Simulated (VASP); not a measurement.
# MnSi7C8 (F-43m) in VASP: notebook

Runs on MnSi7C8. Level: PBEsol+U. Tasks: single point.

Everything below comes from runs of VASP 6.6.1. Logs are shortened: lines on timing, memory, paths and dates and some standing lists are left out, and cuts for length are marked.

## Step 1: The cell of the first run

It takes space group F-43m (No. 216, cubic). The conventional cell has a = 8.716 Å, b = 8.716 Å, c = 8.716 Å, α = 90.00°, β = 90.00°, γ = 90.00°. Within 2.6 Å of Mn (site symmetry -43m) lie 4 C at 1.97 Å. Within 2.5 Å of Si (site symmetry 2mm) lie 4 C at 1.87 to 1.88 Å. Si (site symmetry -43m) has 4 C at 1.89 Å within 2.5 Å. Within 2.5 Å of C (site symmetry 3m) lie 3 Si at 1.87 Å and 1 Mn at 1.97 Å. Within 2.5 Å of C (site symmetry 3m) lie 4 Si at 1.88 to 1.89 Å.

## Step 2: Single point, PBEsol+U, collinear spin, ferromagnetic start

File INCAR:

```
PREC = Accurate ; ENCUT = 700
EDIFF = 1E-6 ; ISMEAR = 0
SIGMA = 0.05 ; LREAL = Auto
LASPH = T ; NELM = 200
ALGO = Normal ; ISIF = 2
LWAVE = F ; LCHARG = F
ISPIN = 2 ; MAGMOM = 3 0 0 0 0 0 0 0 0 0 0 0 0 0 0 0
LORBIT = 11 ; LMAXMIX = 4
LDAU = T ; LDAUTYPE = 2
LDAUL = 2 -1 -1 ; LDAUU = 3.5 0 0
LDAUJ = 0 0 0 ; LDAUPRINT = 1
GGA = PS ; NBANDS = 56
GGA_COMPAT = F
```

File KPOINTS:

```
regular mesh
0
Gamma
  3 3 3
```

File POSCAR:

```
MnSi7C8
1.0
    0.0000000000      4.3580000000      4.3580000000
    4.3580000000      0.0000000000      4.3580000000
    4.3580000000      4.3580000000      0.0000000000
Mn Si C
1 7 8
Direct
    0.0000000000      0.0000000000      1.0000000000
    0.9988277849      0.9988277849      0.5011722151
    0.9988277849      0.5011722151      0.9988277849
    0.9988277849      0.5011722151      0.5011722151
    0.5011722151      0.9988277849      0.9988277849
    0.5011722151      0.9988277849      0.5011722151
    0.5011722151      0.5011722151      0.9988277849
    0.5000000000      0.5000000000      0.5000000000
    0.1304116123      0.1304116123      0.1304116123
    0.1304116123      0.1304116123      0.6087651631
    0.1304116123      0.6087651631      0.1304116123
    0.1252462076      0.6249179308      0.6249179308
    0.6087651631      0.1304116123      0.1304116123
    0.6249179308      0.1252462076      0.6249179308
    0.6249179308      0.6249179308      0.1252462076
    0.6249179308      0.6249179308      0.6249179308
```

Potentials or basis: VASP PAW PBE potentials, release 64 (Mn_sv, Si, C).

Started as:

```bash
$ cat potpaw_PBE.64/Mn_sv/POTCAR potpaw_PBE.64/Si/POTCAR potpaw_PBE.64/C/POTCAR > POTCAR
$ mpirun -np 1 vasp_std > vasp.out
```

OUTCAR:

```text
PREC = Accurate
   ENCUT = 700
   EDIFF = 1E-6
   ISMEAR = 0
   LREAL = Auto
   LASPH = T
   NELM = 200
   ISIF = 2
   ISPIN = 2
   LORBIT = 11
   GGA = PS

 ion  position               nearest neighbor table
   1  0.000  0.000  0.000-  10 1.97  11 1.97  13 1.97   9 1.97
   2  0.999  0.999  0.501-   9 1.87  10 1.87  12 1.88  14 1.88   3 3.07   4 3.07   5 3.07   6 3.07
                             8 3.08   8 3.08   5 3.10   4 3.10   6 3.10   3 3.10
   3  0.999  0.501  0.999-   9 1.87  11 1.87  12 1.88  15 1.88   2 3.07   4 3.07   5 3.07   7 3.07
                             8 3.08   8 3.08   7 3.10   5 3.10   4 3.10   2 3.10
   4  0.999  0.501  0.501-  10 1.87  11 1.87  16 1.88  12 1.88   2 3.07   3 3.07   6 3.07   7 3.07
                             8 3.08   8 3.08   6 3.10   7 3.10   3 3.10   2 3.10
   5  0.501  0.999  0.999-   9 1.87  13 1.87  14 1.88  15 1.88   2 3.07   3 3.07   6 3.07   7 3.07
                             8 3.08   8 3.08   6 3.10   7 3.10   3 3.10   2 3.10
   6  0.501  0.999  0.501-  10 1.87  13 1.87  16 1.88  14 1.88   2 3.07   4 3.07   5 3.07   7 3.07
                             8 3.08   8 3.08   7 3.10   5 3.10   4 3.10   2 3.10
   7  0.501  0.501  0.999-  11 1.87  13 1.87  16 1.88  15 1.88   3 3.07   4 3.07   5 3.07   6 3.07
                             8 3.08   8 3.08   6 3.10   5 3.10   4 3.10   3 3.10
   8  0.500  0.500  0.500-  12 1.89  14 1.89  15 1.89  16 1.89   6 3.08   7 3.08   4 3.08   3 3.08
                             5 3.08   7 3.08   2 3.08   5 3.08   6 3.08   2 3.08   3 3.08   4 3.08
   9  0.130  0.130  0.130-   2 1.87   3 1.87   5 1.87   1 1.97
  10  0.130  0.130  0.609-   4 1.87   6 1.87   2 1.87   1 1.97
  11  0.130  0.609  0.130-   4 1.87   7 1.87   3 1.87   1 1.97
  12  0.125  0.625  0.625-   2 1.88   3 1.88   4 1.88   8 1.89
  13  0.609  0.130  0.130-   6 1.87   7 1.87   5 1.87   1 1.97
  14  0.625  0.125  0.625-   2 1.88   5 1.88   6 1.88   8 1.89
  15  0.625  0.625  0.125-   3 1.88   5 1.88   7 1.88   8 1.89
  16  0.625  0.625  0.625-   4 1.88   6 1.88   7 1.88   8 1.89

  LATTYP: Found a face centered cubic cell.
 ALAT       =     8.7160000000

  Lattice vectors:

 A1 = (   0.0000000000,   4.3580000000,   4.3580000000)
 A2 = (   4.3580000000,   0.0000000000,   4.3580000000)
 A3 = (   4.3580000000,   4.3580000000,   0.0000000000)

Analysis of symmetry for initial positions (statically):
=====================================================================
 Subroutine PRICEL returns:
 Original cell was already a primitive cell.

 Routine SETGRP: Setting up the symmetry group for a
 face centered cubic supercell.

 Subroutine GETGRP returns: Found 24 space group operations
 (whereof 24 operations were pure point group operations)
 out of a pool of 48 trial point group operations.

The static configuration has the point symmetry T_d .

Analysis of symmetry for dynamics (positions and initial velocities):
=====================================================================
 Subroutine PRICEL returns:
 Original cell was already a primitive cell.

 Routine SETGRP: Setting up the symmetry group for a
 face centered cubic supercell.

 Subroutine GETGRP returns: Found 24 space group operations
 (whereof 24 operations were pure point group operations)
 out of a pool of 48 trial point group operations.

The dynamic configuration has the point symmetry T_d .

Analysis of structural, dynamic, and magnetic symmetry:
=====================================================================
 Subroutine PRICEL returns:
 Original cell was already a primitive cell.

 Routine SETGRP: Setting up the symmetry group for a
 face centered cubic supercell.

 Subroutine GETGRP returns: Found 24 space group operations
 (whereof 24 operations were pure point group operations)
 out of a pool of 48 trial point group operations.

The overall configuration has the point symmetry T_d .

 Subroutine INISYM returns: Found 24 space group operations
 (whereof 24 operations are pure point group operations),
[... 136 lines left out ...]
   LEPSILON=     F    determine dielectric tensor
   LRPA    =     F    only Hartree local field effects (RPA)
 spin polarized calculation
 Gauss-broadening in eV      SIGMA  =   0.05
  energy-cutoff  :      700.00
  volume of cell :      165.54
 maximum number of plane-waves:      6975
 NGX is ok and might be reduce to    54

atom =   1  type =  1  l = 2

 onsite density matrix

spin component  1

  0.7386 -0.0000  0.0000 -0.0000 -0.0000
 -0.0000  0.7386  0.0000  0.0000  0.0000
  0.0000  0.0000  0.8907 -0.0000  0.0000
 -0.0000  0.0000 -0.0000  0.7386  0.0000
 -0.0000  0.0000  0.0000  0.0000  0.8907

spin component  2

  0.2062  0.0000 -0.0000  0.0000  0.0000
  0.0000  0.2062 -0.0000 -0.0000 -0.0000
 -0.0000 -0.0000  0.0429  0.0000  0.0000
  0.0000 -0.0000  0.0000  0.2062 -0.0000
  0.0000 -0.0000  0.0000 -0.0000  0.0429

 occupancies and eigenvectors

  o =  0.0429  v =  0.0000  0.0000  0.0000  0.0000  0.0000 -0.0000  0.0000 -0.0110  0.0000  0.9999      0.0000  0.0000  0.0000  0.0000  0.0000  0.0000  0.0000  0.0000  0.0000  0.0000
  o =  0.0429  v =  0.0000  0.0000  0.0000  0.0000  0.0000  0.0000  0.0000  0.9999  0.0000  0.0110      0.0000  0.0000  0.0000  0.0000  0.0000  0.0000  0.0000  0.0000  0.0000  0.0000
  o =  0.2062  v =  0.0000  0.0000  0.0000  0.0000  0.0000 -0.0096 -0.0595 -0.0000  0.9982 -0.0000      0.0000  0.0000  0.0000  0.0000  0.0000  0.0000  0.0000  0.0000  0.0000  0.0000
  o =  0.2062  v =  0.0000  0.0000  0.0000  0.0000  0.0000 -0.0054  0.9982 -0.0000  0.0594 -0.0000      0.0000  0.0000  0.0000  0.0000  0.0000  0.0000  0.0000  0.0000  0.0000  0.0000
  o =  0.2062  v =  0.0000  0.0000  0.0000  0.0000  0.0000  0.9999  0.0048 -0.0000  0.0099 -0.0000      0.0000  0.0000  0.0000  0.0000  0.0000  0.0000  0.0000  0.0000  0.0000  0.0000
  o =  0.7386  v =  1.0000  0.0000  0.0000  0.0000  0.0000  0.0000  0.0000  0.0000  0.0000  0.0000      0.0000  0.0000  0.0000  0.0000  0.0000  0.0000  0.0000  0.0000  0.0000  0.0000
  o =  0.7386  v =  0.0000 -0.8195  0.0000  0.5731 -0.0000  0.0000  0.0000  0.0000  0.0000  0.0000      0.0000  0.0000  0.0000  0.0000  0.0000  0.0000  0.0000  0.0000  0.0000  0.0000
  o =  0.7386  v =  0.0000 -0.5731  0.0000 -0.8195  0.0000  0.0000  0.0000  0.0000  0.0000  0.0000      0.0000  0.0000  0.0000  0.0000  0.0000  0.0000  0.0000  0.0000  0.0000  0.0000
  o =  0.8907  v =  0.0000  0.0000  1.0000 -0.0000 -0.0004  0.0000  0.0000  0.0000  0.0000  0.0000      0.0000  0.0000  0.0000  0.0000  0.0000  0.0000  0.0000  0.0000  0.0000  0.0000
  o =  0.8907  v =  0.0000  0.0000  0.0004  0.0000  1.0000  0.0000  0.0000  0.0000  0.0000  0.0000      0.0000  0.0000  0.0000  0.0000  0.0000  0.0000  0.0000  0.0000  0.0000  0.0000

 number of electron      75.0000002 magnetization       2.9999151

 Free energy of the ion-electron system (eV)
  ---------------------------------------------------
  ext. energy  EPLUGINS =         0.00000000
  ---------------------------------------------------
  free energy    TOTEN  =      -125.65656330 eV

  energy without entropy =     -125.65413959  energy(sigma->0) =     -125.65535145

 E-fermi :   8.7475     XC(G=0): -11.6204

 val. band max:        8.6282590282   @ k =   0.3333   0.3333   0.0000
 cond. band min:       8.7963760822   @ k =  -0.3333   0.3333   0.0000
 fundamental gap:      0.1681170540
 Fermi energy:         8.7475226426

 spin component 1

 k-point     1 :       0.0000    0.0000    0.0000
  band No.  band energies     occupation
      1     -72.0631      1.00000
      2     -40.9385      1.00000
      3     -40.9385      1.00000
      4     -40.9385      1.00000
      5      -7.1234      1.00000
      6      -3.6888      1.00000
[... 197 lines left out ...]
     48      14.0517      0.00000
     49      15.6200      0.00000
 Fermi energy:         8.7475226426

 spin component 2

 k-point     1 :       0.0000    0.0000    0.0000
  band No.  band energies     occupation
      1     -68.3676      1.00000
      2     -37.3164      1.00000
      3     -37.3164      1.00000
      4     -37.3164      1.00000
      5      -7.1386      1.00000
      6      -3.7131      1.00000
[... 197 lines left out ...]
     48      14.4119      0.00000
     49      15.6478      0.00000
 [bands above 49 left out]

------------------------ aborting loop because EDIFF is reached ----------------------------------------

  FORCE on cell =-STRESS in cart. coord.  units (eV):
  Direction    XX          YY          ZZ          XY          YZ          ZX
  --------------------------------------------------------------------------------------
  -------------------------------------------------------------------------------------
  Total        4.3886736      4.3886736      4.3886736      0.0000000      0.0000000      0.0000000
  in kB       42.4768391     42.4768391     42.4768391      0.0000000      0.0000000      0.0000000
  external PRESSURE =      42.4768391 kB  Pullay stress =       0.0000000 kB

 VOLUME and BASIS-vectors are now :
 -----------------------------------------------------------------------------
  energy-cutoff  :      700.00
  volume of cell :      165.54
      direct lattice vectors                 reciprocal lattice vectors
     0.000000000  4.358000000  4.358000000    -0.114731528  0.114731528  0.114731528
     4.358000000  0.000000000  4.358000000     0.114731528 -0.114731528  0.114731528
     4.358000000  4.358000000  0.000000000     0.114731528  0.114731528 -0.114731528

 POSITION                                       TOTAL-FORCE (eV/Angst)
 -----------------------------------------------------------------------------------
      0.00000      0.00000      0.00000         0.000000      0.000000      0.000000
      6.53700      6.53700      8.70578         0.000000      0.000000     -0.006568
      6.53700      8.70578      6.53700         0.000000     -0.006568      0.000000
      4.36822      6.53700      6.53700         0.006568      0.000000      0.000000
      8.70578      6.53700      6.53700        -0.006568      0.000000      0.000000
      6.53700      4.36822      6.53700         0.000000      0.006568      0.000000
[... 8 lines left out ...]
      3.26922      3.26922      5.44678        -0.000606     -0.000606      0.000606
      5.44678      5.44678      5.44678         0.000606      0.000606      0.000606
 -----------------------------------------------------------------------------------
    total drift:                               -0.000000     -0.000000     -0.000000

  FREE ENERGIE OF THE ION-ELECTRON SYSTEM (eV)
  ---------------------------------------------------
  free  energy   TOTEN  =      -125.6565633003 eV

  energy  without entropy=     -125.6541395902  energy(sigma->0) =     -125.65535145

 total charge

# of ion       s       p       d       tot
------------------------------------------
    1        2.252   6.070   4.673  12.995
    2        0.709   0.983   0.000   1.692
    3        0.709   0.983   0.000   1.692
    4        0.709   0.983   0.000   1.692
    5        0.709   0.983   0.000   1.692
    6        0.709   0.983   0.000   1.692
[... 8 lines left out ...]
   15        0.832   1.705   0.000   2.537
   16        0.832   1.705   0.000   2.537
--------------------------------------------------
tot         13.962  26.395   4.673  45.030

 magnetization (x)

# of ion       s       p       d       tot
------------------------------------------
    1        0.023   0.003   3.281   3.307
    2        0.006   0.010   0.000   0.017
    3        0.006   0.010   0.000   0.017
    4        0.006   0.010   0.000   0.017
    5        0.006   0.010   0.000   0.017
    6        0.006   0.010   0.000   0.017
[... 8 lines left out ...]
   15       -0.000  -0.002   0.000  -0.002
   16       -0.000  -0.002   0.000  -0.002
--------------------------------------------------
tot          0.042  -0.396   3.281   2.927
```

Run time: 6.8 min. Hardware: 1 thread of Intel Xeon Platinum 8259CL at 2.50GHz (Skylake/Cascade Lake), shared host; peak memory 0.53 GiB.

Results:

```yaml
Free_energy: -125.6566 eV
Pressure: 4.2 GPa
Largest_force: 0.196 eV/Å
Band_gap_on_the_k_mesh: zero (filled and empty bands overlap)
Net_moment: 3.00 μB per cell
Site_moments: Mn +3.31; Si +0.02, +0.00 (each value once); C -0.12, -0.00 (each value once) μB
Valence_electrons_inside_the_program's_atomic_spheres: Mn 12.99; Si 1.69, 1.68 (each value once); C 2.51, 2.54 (each value once)
```

Forces on the atoms (eV/Å):
```
Mn   0.000  0.000  0.000
Si   0.000  0.000 -0.007
Si   0.000 -0.007  0.000
Si   0.007  0.000  0.000
Si  -0.007  0.000  0.000
Si   0.000  0.007  0.000
Si   0.000  0.000  0.007
Si   0.000  0.000  0.000
C   -0.113 -0.113 -0.113
C    0.113  0.113 -0.113
C    0.113 -0.113  0.113
C    0.001 -0.001 -0.001
C   -0.113  0.113  0.113
C   -0.001  0.001 -0.001
C   -0.001 -0.001  0.001
C    0.001  0.001  0.001
```

Levels at points of the mesh, in eV from the Fermi level:
Spin up:
```
           k point  band 37  band 38  band 39  band 40  band 41  band 42
(0.00, 0.00, 0.00)    -1.06    -1.06     0.62     0.62     0.62     2.21
```
Spin down:
```
           k point  band 32  band 33  band 34  band 35  band 36  band 37  band 38  band 39  band 40  band 41
(0.00, 0.00, 0.00)    -1.77    -1.77    -0.99    -0.99    -0.99     0.74     0.74     0.74     2.02     2.02
```

Eigenvalues of the final occupation matrices:
```csv
site,spin,trace,eigenvalues
site 1 d,1,4.00,0.74 0.74 0.74 0.89 0.89
site 1 d,2,0.70,0.04 0.04 0.21 0.21 0.21
```

Caveat: the k points lie up to 0.42 Å⁻¹ apart, too coarse for converged energies and pressures of a metal; the PAW data sets were made with another functional, which shifts forces and pressure a little; the U is typed as a test and isn't derived for this compound. The state reached can hang on the start; a lower one may exist.

## Step 3: Single point, PBEsol+U, collinear spin, ferromagnetic start

File INCAR:

```
SYSTEM = MnSi7C8
ALGO = Normal ; EDIFF = 1E-6
ENCUT = 700 ; GGA = PS
GGA_COMPAT = .False. ; ISIF = 2
ISMEAR = 0 ; ISPIN = 2
LASPH = .True. ; LCHARG = .False.
LDAU = .True. ; LDAUJ = 0 0 0
LDAUL = 2 -1 -1 ; LDAUPRINT = 1
LDAUTYPE = 2 ; LDAUU = 3.5 0 0
LMAXMIX = 4 ; LORBIT = 11
LREAL = Auto ; LWAVE = .False.
MAGMOM = 3 0 0 0 0 0 0 0 0 0 0 0 0 0 0 0 ; NBANDS = 56
NELM = 200 ; PREC = Accurate
SIGMA = 0.05
```

File KPOINTS:

```
k-points
0
Gamma
  3 3 3
  0 0 0
```

POSCAR is that of step 2.

Potentials or basis: VASP PAW PBE potentials, release 64 (Mn_sv, Si, C).

Started as:

```bash
$ cat potpaw_PBE.64/Mn_sv/POTCAR potpaw_PBE.64/Si/POTCAR potpaw_PBE.64/C/POTCAR > POTCAR
$ mpirun -np 1 vasp_std > vasp.out
```

It took 8.7 min on 1 thread of Intel Xeon Platinum 8259CL at 2.50GHz (Skylake/Cascade Lake), shared host; peak memory 0.53 GiB.

It converged, with:

```yaml
Free_energy: -125.6566 eV
Pressure: 4.2 GPa
Largest_force: 0.196 eV/Å
Band_gap_on_the_k_mesh: zero (filled and empty bands overlap)
Net_moment: 3.00 μB per cell
Site_moments: Mn +3.31; Si +0.02, +0.00 (each value once); C -0.12, -0.00 (each value once) μB
Valence_electrons_inside_the_program's_atomic_spheres: Mn 12.99; Si 1.69, 1.68 (each value once); C 2.51, 2.54 (each value once)
```

Forces on the atoms (eV/Å):
```
Mn   0.000  0.000  0.000
Si   0.000  0.000 -0.007
Si   0.000 -0.007  0.000
Si   0.007  0.000  0.000
Si  -0.007  0.000  0.000
Si   0.000  0.007  0.000
Si   0.000  0.000  0.007
Si   0.000  0.000  0.000
C   -0.113 -0.113 -0.113
C    0.113  0.113 -0.113
C    0.113 -0.113  0.113
C    0.001 -0.001 -0.001
C   -0.113  0.113  0.113
C   -0.001  0.001 -0.001
C   -0.001 -0.001  0.001
C    0.001  0.001  0.001
```

Levels at points of the mesh, in eV from the Fermi level:
Spin up:
```
           k point  band 35  band 36  band 37  band 38  band 39  band 40  band 41  band 42  band 43  band 44
(0.00, 0.00, 0.00)    -1.45    -1.06    -1.06    -1.06     0.62     0.62     0.62     2.21     2.21     2.21
```
Spin down:
```csv
k point,band 32,band 33,band 34,band 35,band 36,band 37,band 38,band 39,band 40,band 41
"(0.00, 0.00, 0.00)",-1.77,-1.77,-0.99,-0.99,-0.99,0.74,0.74,0.74,2.02,2.02
```

Eigenvalues of the final occupation matrices:
```tsv
site	spin	trace	eigenvalues
site 1 d	1	4.00	0.74 0.74 0.74 0.89 0.89
site 1 d	2	0.70	0.04 0.04 0.21 0.21 0.21
```

Caveat: the k points lie up to 0.42 Å⁻¹ apart, too coarse for converged energies and pressures of a metal; the PAW data sets were made with another functional, which shifts forces and pressure a little; the U is typed as a test and isn't derived for this compound. The state reached can hang on the start; a lower one may exist.

## Step 4: Single point, PBEsol+U, collinear spin

File INCAR:

```
SYSTEM = MnSi7C8
PREC = Accurate
ENCUT = 700
EDIFF = 1E-6
ISMEAR = 0
SIGMA = 0.05
LREAL = Auto
LASPH = .TRUE.
NELM = 200
ALGO = Normal
ISIF = 2
LWAVE = .FALSE.
LCHARG = .FALSE.
ISPIN = 2
MAGMOM = 3.33 0.01 0.01 0.01 0.01 0.01 0.01 0 -0.15 -0.15 -0.15 0 -0.15 0 0 0
LORBIT = 11
LMAXMIX = 4
LDAU = .TRUE.
LDAUTYPE = 2
LDAUL = 2 -1 -1
LDAUU = 3.5 0 0
LDAUJ = 0 0 0
LDAUPRINT = 1
GGA = PS
NBANDS = 56
GGA_COMPAT = .FALSE.
```

File KPOINTS:

```
Automatic mesh
0
G
  3 3 3
  0 0 0
```

POSCAR is that of step 3.

Started as:

```bash
$ cat potpaw_PBE.64/Mn_sv/POTCAR potpaw_PBE.64/Si/POTCAR potpaw_PBE.64/C/POTCAR > POTCAR
$ mpirun -np 1 vasp_std > vasp.out
```

It took 3.1 min on 1 thread of Intel Xeon 6975P-C (Granite Rapids), shared host; peak memory 0.53 GiB.

It converged, with:

| Item | Value |
| --- | --- |
| Free energy | -125.6566 eV |
| Pressure | 4.2 GPa |
| Largest force | 0.196 eV/Å |
| Band gap on the k mesh | zero (filled and empty bands overlap) |
| Net moment | 3.00 μB per cell |
| Site moments | Mn +3.31; Si +0.02, +0.00 (each value once); C -0.12, -0.00 (each value once) μB |
| Valence electrons inside the program's atomic spheres | Mn 12.99; Si 1.69, 1.68 (each value once); C 2.51, 2.54 (each value once) |

Forces on the atoms (eV/Å):
```
Mn   0.000  0.000  0.000
Si   0.000  0.000 -0.007
Si   0.000 -0.007  0.000
Si   0.007  0.000  0.000
Si  -0.007  0.000  0.000
Si   0.000  0.007  0.000
Si   0.000  0.000  0.007
Si   0.000  0.000  0.000
C   -0.113 -0.113 -0.113
C    0.113  0.113 -0.113
C    0.113 -0.113  0.113
C    0.001 -0.001 -0.001
C   -0.113  0.113  0.113
C   -0.001  0.001 -0.001
C   -0.001 -0.001  0.001
C    0.001  0.001  0.001
```

Levels at points of the mesh, in eV from the Fermi level:
Spin up:
| k point | band 35 | band 36 | band 37 | band 38 | band 39 | band 40 | band 41 | band 42 | band 43 | band 44 |
| --- | --- | --- | --- | --- | --- | --- | --- | --- | --- | --- |
| (0.00, 0.00, 0.00) | -1.45 | -1.06 | -1.06 | -1.06 | 0.62 | 0.62 | 0.62 | 2.21 | 2.21 | 2.21 |
Spin down:
```tsv
k point	band 34	band 35	band 36	band 37	band 38	band 39
(0.00, 0.00, 0.00)	-0.99	-0.99	-0.99	0.74	0.74	0.74
```

Eigenvalues of the final occupation matrices:
| site | spin | trace | eigenvalues |
| --- | --- | --- | --- |
| site 1 d | 1 | 4.00 | 0.74 0.74 0.74 0.89 0.89 |
| site 1 d | 2 | 0.70 | 0.04 0.04 0.21 0.21 0.21 |

Caveat: the k points lie up to 0.42 Å⁻¹ apart, too coarse for converged energies and pressures of a metal; the PAW data sets were made with another functional, which shifts forces and pressure a little; the U is typed as a test and isn't derived for this compound.

The gap in the log of VASP goes by the Fermi energy; the results here count the filled bands.